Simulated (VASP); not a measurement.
Set up this calculation in VASP 6.6.1, as the native input.

* Task: single point
* Functional: LDA
* Potentials or basis: VASP PAW LDA potentials, release 64 (Cd, Hg, Se)
* Cutoff: 500 eV
* k mesh: 12 × 12 × 4
* Occupations: gaussian, width 0.1 eV
* Spin: no spin polarisation
* Dipole correction: no
* Further INCAR settings: ALGO = Normal; EDIFF = 1e-06; NBANDS = 36

The structure of CdHg2Se3 lies in POSCAR:

```
CdHg2Se3
1.0
    4.4141377092      0.0000000289      0.0000000000
   -2.2070688796      3.8227553776      0.0000000000
    0.0000000000      0.0000000000     10.7938969000
Cd Hg Se
1 2 3
Direct
    0.0000000000      0.0000000000      0.0009010000
    0.6666666667      0.3333333333      0.6675690000
    0.3333333333      0.6666666667      0.3322190000
    0.0000000000      0.0000000000      0.7516690000
    0.6666666667      0.3333333333      0.4168310000
    0.3333333333      0.6666666667      0.0808110000
```

These files were run (other wordings do the same):

INCAR

```
PREC = Accurate ; ENCUT = 500
EDIFF = 1E-6 ; ISMEAR = 0
SIGMA = 0.1 ; LREAL = False
LASPH = True ; NELM = 120
ALGO = Normal ; ISIF = 2
LWAVE = False ; LCHARG = True
GGA = CA ; LELF = True
LVHAR = True ; NBANDS = 36
GGA_COMPAT = False
```

KPOINTS

```
regular mesh
0
Gamma
  12 12 4
```

Potentials or basis: VASP PAW LDA potentials, release 64 (Cd, Hg, Se).

Run with:

```console
$ cat potpaw_LDA.64/Cd/POTCAR potpaw_LDA.64/Hg/POTCAR potpaw_LDA.64/Se/POTCAR > POTCAR
$ mpirun -np 1 vasp_std > vasp.out
```

Results of the run:

```json
{
  "Pressure": "-4.0 GPa",
  "Largest force": "0.020 eV/Å",
  "Band gap on the k mesh": "zero (filled and empty bands touch)"
}
```

Caveat: the cell stands under tension; semilocal functionals underestimate gaps, and a narrow one can read as zero; spin-orbit coupling is left out, which moves the levels of the heavy elements.

Run time: 6.8 min on 1 thread of Oxide Virtual Turin-like Processor, on a shared host, peak memory 0.47 GiB.
